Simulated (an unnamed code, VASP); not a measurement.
Mg24O25 in VASP and in the unnamed code

```xyz
49
Lattice="5.2296 -3.0193 -4.1780 -5.2296 3.0193 -4.1780 5.2296 9.0579 4.1780" Properties=species:S:1:pos:R:3 pbc="T T T"
Mg    1.7425    1.0284   -5.2180
Mg    1.7244    1.1021   -1.0353
Mg    0.0316    3.9805   -5.2209
Mg   -0.0033    3.9789   -1.0265
Mg    3.5209    4.0378   -1.0455
Mg    3.5521    4.0580   -5.2102
Mg    1.7522    7.0649   -1.0442
Mg    6.9737    3.9773   -1.0115
Mg    0.0078   10.1010   -1.0298
Mg    5.2295    7.0657   -1.0285
Mg    3.3916   -2.0650   -5.2080
Mg   -1.7762    0.9989   -5.1943
Mg    5.1643   -1.0333   -3.1133
Mg   -0.0326    2.0070   -3.0996
Mg    3.4905    2.0626   -3.1186
Mg   -1.7733    5.0826   -3.1013
Mg    1.7620    4.9398   -3.1098
Mg    1.7447    5.0163    1.0730
Mg    5.2627    5.0459    1.0491
Mg    5.3245    5.0914   -3.1149
Mg    3.4854    8.0373    1.0610
Mg    3.4778    8.0204   -3.1159
Mg   -3.4874    2.0673   -3.1332
Mg    1.7324   -1.0220   -3.1015
O    -3.5059    4.0821   -3.1256
O     1.7387    0.9557   -3.1505
O     5.2282    0.9844   -3.1273
O    -0.1065    4.0482   -3.1458
O     3.6471    4.1085   -3.1565
O     3.5088    4.0580    1.0513
O     1.7463    6.9926   -3.1186
O     1.7632    7.0210    1.0632
O     5.2294    7.0577    1.0596
O     5.2488    7.0843   -3.1191
O    -1.7883    0.9893   -3.1226
O     3.4310   -2.0548   -3.0978
O    -0.0222    1.9854   -5.1961
O    -0.1591    1.9350   -0.9897
O     3.5926    1.9958   -0.9979
O     3.4886    2.0399   -5.1943
O     1.7472    5.0864   -0.9948
O     1.7637    4.9816   -5.1967
O     0.0545    8.0994   -1.0476
O     5.2743    5.0558   -1.0224
O     8.6962    5.0003   -1.0266
O     3.4847    8.0450   -1.0276
O     1.7232   -0.9767   -5.2089
O    -3.4895    2.0699   -5.2051
O     1.7451    3.0205   -2.0702
```

Alike in both runs: task single point; functional PBE; k mesh 2 × 2 × 2; occupations gaussian, width 0.05 eV; collinear spin.

|  | VASP | unnamed code |
| --- | --- | --- |
| version | VASP 6.6.1 | unnamed code |
| potentials or method | VASP PAW PBE potentials, release 64 (Mg, O) | scalar-relativistic, plane waves, PAW |
| plane-wave cutoff (eV) | 520 | 420 |
| valence electrons in the cell | 198 | 390 |

|  | VASP | unnamed code | unnamed code less VASP |
| --- | --- | --- | --- |
| gap on the k mesh at the Fermi level (eV) | 0.18 | 0.18 | -0.001 |
| rms of the force components (eV/Å) | 0.009 | 0.009 | -0.0001 |
| net moment per atom (μB) | 0.04 | 0.04 | 0.000 |
| size of the moment on the site where the two differ most (μB) | 0.85 | 0.94 | +0.087 |

Site moments also hang on the region over which each program counts them. Atom by atom the forces differ by 0.003 eV/Å (rms over components). VASP's potentials hold 198 valence electrons a cell and the unnamed code's 390, so a difference there can come from the potentials and not from the codes. The unnamed code's warnings: moment headroom below auto, stability check not made.

The k mesh is coarse, so the values compare programs but aren't converged.

Cost of the runs:

- unnamed code: 155 s of wall time on 4 threads of an Arm Neoverse V1, started by `dft run input.yaml --threads 4 --pin off --max-ram 10240MiB --backend cpu --events-out ev --progress --plain --runs-dir out`.

Each time is that of a single run on a host shared with other jobs, which can slow it. A time includes anything else that the run computed. The unnamed code was a development build. These times show the scale of the cost.
